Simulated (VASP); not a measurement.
# Si4Mo3 (P4/mmm) in VASP: single point with PBE

Aim: the single point of Si4Mo3 with PBE.

All numbers are computed with VASP 6.6.1; they aren't measurements. Logs are shortened: lines on timing, memory, paths and dates and some standing lists are left out, and cuts for length are marked.

### 1 The cell of the first run

The structure is tetragonal, space group P4/mmm (No. 123). Conventional cell: a = 4.811 Å, b = 4.811 Å, c = 5.168 Å, α = 90.00°, β = 90.00°, γ = 90.00°. Si (site symmetry 2mm) has 4 Mo at 2.41 to 2.76 Å and 2 Si at 2.47 to 2.70 Å within 3.2 Å. Within 3.7 Å of Mo (site symmetry 4/mmm) lie 8 Si at 2.76 Å and 8 Mo at 3.68 Å. Within 3.1 Å of Mo (site symmetry 4mm) lie 2 Mo at 2.35 to 2.82 Å and 4 Si at 2.41 Å.

The cell was generated, and may not be a known phase.

### 2 Single point, PBE

Input file INCAR:

```
PREC = Accurate
ENCUT = 500
EDIFF = 1E-6
ISMEAR = 0
SIGMA = 0.2
LREAL = F
LASPH = T
NELM = 120
ALGO = Normal
ISIF = 2
LWAVE = F
LCHARG = F
GGA = PE
NBANDS = 38
GGA_COMPAT = F
```

Input file KPOINTS:

```
Automatic mesh
0
Gamma
  4 4 3
```

Input file POSCAR:

```
Si4Mo3
1.0
    4.8109818689      0.0000000000      0.0000000000
    0.0000000000      4.8109818689      0.0000000000
    0.0000000000      0.0000000000      5.1683172781
Si Mo
4 3
Direct
    0.0000000000      0.5000000000      0.2387248483
    0.5000000000      0.0000000000      0.2387248483
    0.0000000000      0.5000000000      0.7612751517
    0.5000000000      0.0000000000      0.7612751517
    0.0000000000      0.0000000000      0.5000000000
    0.5000000000      0.5000000000      0.7730566860
    0.5000000000      0.5000000000      0.2269433140
```

Potentials or basis: VASP PAW PBE potentials, release 64 (Si, Mo_sv).

The run is started by

```sh
cat potpaw_PBE.64/Si/POTCAR potpaw_PBE.64/Mo_sv/POTCAR > POTCAR
mpirun -np 1 vasp_std > vasp.out
```

OUTCAR:

```text
PREC = Accurate
   ENCUT = 500
   EDIFF = 1E-6
   ISMEAR = 0
   LREAL = F
   LASPH = T
   NELM = 120
   ISIF = 2
   GGA = PE

 ion  position               nearest neighbor table
   1  0.000  0.500  0.239-   7 2.41   7 2.41   3 2.47   3 2.70   5 2.76   5 2.76
   2  0.500  0.000  0.239-   7 2.41   7 2.41   4 2.47   4 2.70   5 2.76   5 2.76
   3  0.000  0.500  0.761-   6 2.41   6 2.41   1 2.47   1 2.70   5 2.76   5 2.76
   4  0.500  0.000  0.761-   6 2.41   6 2.41   2 2.47   2 2.70   5 2.76   5 2.76
   5  0.000  0.000  0.500-   1 2.76   2 2.76   3 2.76   4 2.76   1 2.76   3 2.76   2 2.76   4 2.76

   6  0.500  0.500  0.773-   7 2.35   4 2.41   3 2.41   4 2.41   3 2.41   7 2.82
   7  0.500  0.500  0.227-   6 2.35   2 2.41   1 2.41   2 2.41   1 2.41   6 2.82

  LATTYP: Found a simple tetragonal cell.
 ALAT       =     4.8109818689
 C/A-ratio  =     1.0742749441

  Lattice vectors:

 A1 = (   4.8109818689,   0.0000000000,   0.0000000000)
 A2 = (   0.0000000000,   4.8109818689,   0.0000000000)
 A3 = (   0.0000000000,   0.0000000000,   5.1683172781)

Analysis of symmetry for initial positions (statically):
=====================================================================
 Subroutine PRICEL returns:
 Original cell was already a primitive cell.

 Routine SETGRP: Setting up the symmetry group for a
 simple tetragonal supercell.

 Subroutine GETGRP returns: Found 16 space group operations
 (whereof 16 operations were pure point group operations)
 out of a pool of 16 trial point group operations.

The static configuration has the point symmetry D_4h.

Analysis of symmetry for dynamics (positions and initial velocities):
=====================================================================
 Subroutine PRICEL returns:
 Original cell was already a primitive cell.

 Routine SETGRP: Setting up the symmetry group for a
 simple tetragonal supercell.

 Subroutine GETGRP returns: Found 16 space group operations
 (whereof 16 operations were pure point group operations)
 out of a pool of 16 trial point group operations.

The dynamic configuration has the point symmetry D_4h.

 Subroutine INISYM returns: Found 16 space group operations
 (whereof 16 operations are pure point group operations),
 and found     1 'primitive' translations

----------------------------------------------------------------------------------------

                                     Primitive cell

  volume of cell :     119.6235

  direct lattice vectors                    reciprocal lattice vectors
     4.810981869  0.000000000  0.000000000     0.207857778  0.000000000  0.000000000
     0.000000000  4.810981869  0.000000000     0.000000000  0.207857778  0.000000000
     0.000000000  0.000000000  5.168317278     0.000000000  0.000000000  0.193486573

  length of vectors
     4.810981869  4.810981869  5.168317278     0.207857778  0.207857778  0.193486573

  position of ions in fractional coordinates (direct lattice)
     0.000000000  0.500000000  0.238724848
     0.500000000  0.000000000  0.238724848
     0.000000000  0.500000000  0.761275152
     0.500000000  0.000000000  0.761275152
     0.000000000  0.000000000  0.500000000
     0.500000000  0.500000000  0.773056686
     0.500000000  0.500000000  0.226943314

  ion indices of the primitive-cell ions
   primitive index   ion index
                 1           1
                 2           2
                 3           3
                 4           4
                 5           5
                 6           6
                 7           7

----------------------------------------------------------------------------------------

 KPOINTS: Automatic mesh

Automatic generation of k-mesh.
 Grid dimensions read from file:
 generate k-points for:    4    4    3

 Generating k-lattice:

  Cartesian coordinates                     Fractional coordinates (reciprocal lattice)
     0.051964444  0.000000000  0.000000000     0.250000000  0.000000000  0.000000000
     0.000000000  0.051964444  0.000000000     0.000000000  0.250000000  0.000000000
     0.000000000  0.000000000  0.064495524     0.000000000  0.000000000  0.333333333

  Length of vectors
     0.051964444  0.051964444  0.064495524

  Shift w.r.t. Gamma in fractional coordinates (k-lattice)
     0.000000000  0.000000000  0.000000000

 Subroutine IBZKPT returns following result:
 ===========================================

 Found     12 irreducible k-points:

 Following reciprocal coordinates:
            Coordinates               Weight
  0.000000  0.000000  0.000000      1.000000
  0.250000  0.000000  0.000000      4.000000
  0.500000  0.000000  0.000000      2.000000
  0.250000  0.250000  0.000000      4.000000
  0.500000  0.250000  0.000000      4.000000
  0.500000  0.500000  0.000000      1.000000
  0.000000  0.000000  0.333333      2.000000
  0.250000  0.000000  0.333333      8.000000
  0.500000  0.000000  0.333333      4.000000
  0.250000  0.250000  0.333333      8.000000
  0.500000  0.250000  0.333333      8.000000
  0.500000  0.500000  0.333333      2.000000
   k-points           NKPTS =     12   k-points in BZ     NKDIM =     12   number of bands    NBANDS=     38
   number of dos      NEDOS =    301   number of ions     NIONS =      7
   total plane-waves  NPLWV =  51840
   dimension x,y,z NGX =    36 NGY =   36 NGZ =   40
   dimension x,y,z NGXF=    72 NGYF=   72 NGZF=   80
   ions per type =               4   3
   NGX,Y,Z   is equivalent  to a cutoff of  12.44, 12.44, 12.87 a.u.
   NGXF,Y,Z  is equivalent  to a cutoff of  24.88, 24.88, 25.73 a.u.
 SYSTEM =  unknown system
   PREC   = accura    normal or accurate (medium, high low for compatibility)
   ISTART =      0    job   : 0-new  1-cont  2-samecut
   ICHARG =      2    charge: 1-file 2-atom 10-const
   ISPIN  =      1    spin polarized calculation?
   LNONCOLLINEAR =      F non collinear calculations
   LSORBIT =      F    spin-orbit coupling
   LASPH  =      T    aspherical Exc in radial PAW
   ENCUT  =  500.0 eV  36.75 Ry    6.06 a.u.   8.77  8.77  9.42*2*pi/ulx,y,z
   NELM   =    120;   NELMIN=  2; NELMDL= -5     # of ELM steps
   EDIFF  = 0.1E-05   stopping-criterion for ELM
   LREAL  =      F    real-space projection
   EDIFFG = 0.1E-04   stopping-criterion for IOM
   NSW    =      0    number of steps for IOM
   IBRION =     -1    ionic relax: 0-MD 1-quasi-New 2-CG
   NFREE  =      0    steps in history (QN), initial steepest desc. (CG)
   ISIF   =      2    stress and relaxation
   ISYM   =      2    0-nonsym 1-usesym 2-fastsym
   POTIM  = 0.5000    time-step for ionic-motion
   TEBEG  =    0.0;   TEEND  =   0.0 temperature during run
   PSTRESS=    0.0 pullay stress
   NELECT =      58.0000    total number of electrons
   NUPDOWN=      -1.0000    fix difference up-down
   EMIN   =  10.00;   EMAX   =-10.00  energy-range for DOS
   EFERMI =   0.00;   METHOD = LEGACY
   ISMEAR =     0;   SIGMA  =   0.20  broadening in eV -4-tet -1-fermi 0-gaus
   EFERMI_NEDOS =   21; number of points for ismear=-14 and -15
   IALGO  =     38    algorithm
   IMIX   =      4    mixing-type and parameters
     AMIX     =   0.40;   BMIX     =  1.00
     AMIX_MAG =   1.60;   BMIX_MAG =  1.00
  volume/ion in A,a.u.               =      17.09       115.32
  Fermi-wavevector in a.u.,A,eV,Ry     =   1.286112  2.430398 22.505163  1.654083
  Thomas-Fermi vector in A             =   2.418206
   LORBIT       =      0    0 simple, 1 ext, 2 COOP (PROOUT), +10 PAW based schemes
   GGA     = PE    functional components
   LHFCALC =     F    Hartree Fock is set to
   AEXX    =    0.0000 exact exchange contribution
   IVDW    =     0    specifies the selected vdW correction
   LEPSILON=     F    determine dielectric tensor
   LRPA    =     F    only Hartree local field effects (RPA)
 non-spin polarized calculation
 Gauss-broadening in eV      SIGMA  =   0.20
  energy-cutoff  :      500.00
  volume of cell :      119.62
 maximum number of plane-waves:      3088
 NGX is ok and might be reduce to    36

 number of electron      58.0000012 magnetization

 Free energy of the ion-electron system (eV)
  ---------------------------------------------------
  ext. energy  EPLUGINS =         0.00000000
  ---------------------------------------------------
  free energy    TOTEN  =       -50.85540368 eV

  energy without entropy =      -50.76145810  energy(sigma->0) =      -50.80843089

 E-fermi :   9.2695     XC(G=0): -11.3244

 val. band max:        9.1417922135   @ k =   0.5000   0.0000   0.3333
 cond. band min:       9.2719842765   @ k =   0.2500   0.2500   0.3333
 fundamental gap:      0.1301920630
 Fermi energy:         9.2694943161

 k-point     1 :       0.0000    0.0000    0.0000
  band No.  band energies     occupation
      1     -51.8610      2.00000
      2     -51.7974      2.00000
      3     -51.4848      2.00000
      4     -26.7559      2.00000
      5     -26.0990      2.00000
      6     -26.0990      2.00000
[... 30 lines left out ...]
     37      12.1007      0.00000
     38      12.1900      0.00000

 k-point     2 :       0.2500    0.0000    0.0000
  band No.  band energies     occupation
      1     -51.8609      2.00000
      2     -51.7973      2.00000
      3     -51.4847      2.00000
      4     -26.7560      2.00000
      5     -26.0959      2.00000
      6     -26.0945      2.00000
[... 30 lines left out ...]
     37      11.9739      0.00000
     38      11.9830      0.00000

 k-point     3 :       0.5000    0.0000    0.0000
  band No.  band energies     occupation
      1     -51.8607      2.00000
      2     -51.7973      2.00000
      3     -51.4846      2.00000
      4     -26.7562      2.00000
      5     -26.0919      2.00000
      6     -26.0894      2.00000
[... 30 lines left out ...]
     37      11.8966      0.00000
[... 289 lines left out ...]
 k-point    11 :       0.5000    0.2500    0.3333
  band No.  band energies     occupation
      1     -51.8607      2.00000
      2     -51.7705      2.00000
      3     -51.5130      2.00000
      4     -26.5294      2.00000
      5     -26.0963      2.00000
      6     -26.0949      2.00000
[... 30 lines left out ...]
     37      11.5883      0.00000
     38      12.5306      0.00000

 k-point    12 :       0.5000    0.5000    0.3333
  band No.  band energies     occupation
      1     -51.8607      2.00000
      2     -51.7704      2.00000
      3     -51.5129      2.00000
      4     -26.5292      2.00000
      5     -26.1001      2.00000
      6     -26.1001      2.00000
[... 30 lines left out ...]
     37      11.5365      0.00000
     38      12.2649      0.00000

------------------------ aborting loop because EDIFF is reached ----------------------------------------

  FORCE on cell =-STRESS in cart. coord.  units (eV):
  Direction    XX          YY          ZZ          XY          YZ          ZX
  --------------------------------------------------------------------------------------
  -------------------------------------------------------------------------------------
  Total        0.3618491      0.3618491      0.4331515      0.0000000      0.0000000      0.0000000
  in kB        4.8464246      4.8464246      5.8014130      0.0000000      0.0000000      0.0000000
  external PRESSURE =       5.1647541 kB  Pullay stress =       0.0000000 kB

 VOLUME and BASIS-vectors are now :
 -----------------------------------------------------------------------------
  energy-cutoff  :      500.00
  volume of cell :      119.62
      direct lattice vectors                 reciprocal lattice vectors
     4.810981869  0.000000000  0.000000000     0.207857778  0.000000000  0.000000000
     0.000000000  4.810981869  0.000000000     0.000000000  0.207857778  0.000000000
     0.000000000  0.000000000  5.168317278     0.000000000  0.000000000  0.193486573

 POSITION                                       TOTAL-FORCE (eV/Angst)
 -----------------------------------------------------------------------------------
      0.00000      2.40549      1.23381        -0.000000      0.000000     -0.001059
      2.40549      0.00000      1.23381         0.000000      0.000000     -0.001059
      0.00000      2.40549      3.93451         0.000000      0.000000      0.001059
      2.40549      0.00000      3.93451         0.000000      0.000000      0.001059
      0.00000      0.00000      2.58416         0.000000      0.000000      0.000000
      2.40549      2.40549      3.99540         0.000000     -0.000000     -0.003469
      2.40549      2.40549      1.17292         0.000000     -0.000000      0.003469
 -----------------------------------------------------------------------------------
    total drift:                                0.000000      0.000000      0.000000

  FREE ENERGIE OF THE ION-ELECTRON SYSTEM (eV)
  ---------------------------------------------------
  free  energy   TOTEN  =       -50.8554036823 eV

  energy  without entropy=      -50.7614581033  energy(sigma->0) =      -50.80843089
```

It took 47 s on 1 thread of Intel Xeon 8481C, shared host; peak memory 0.22 GiB.

Results:

```
Free energy            : -50.8554 eV
Pressure               : 0.5 GPa
Largest force          : 0.003 eV/Å
Band gap on the k mesh : zero (bands 29 and 30 overlap by 0.16 eV)
```

Forces on the atoms (eV/Å):
```
Si   0.000  0.000 -0.001
Si   0.000  0.000 -0.001
Si   0.000  0.000  0.001
Si   0.000  0.000  0.001
Mo   0.000  0.000  0.000
Mo   0.000  0.000 -0.003
Mo   0.000  0.000  0.003
```

Stress tensor (GPa, compression positive):
```
0.48 0.00 0.00
0.00 0.48 0.00
0.00 0.00 0.58
```

Caveat: the k points lie up to 0.41 Å⁻¹ apart.

The gap in the log of VASP goes by the Fermi energy; the results here count the filled bands.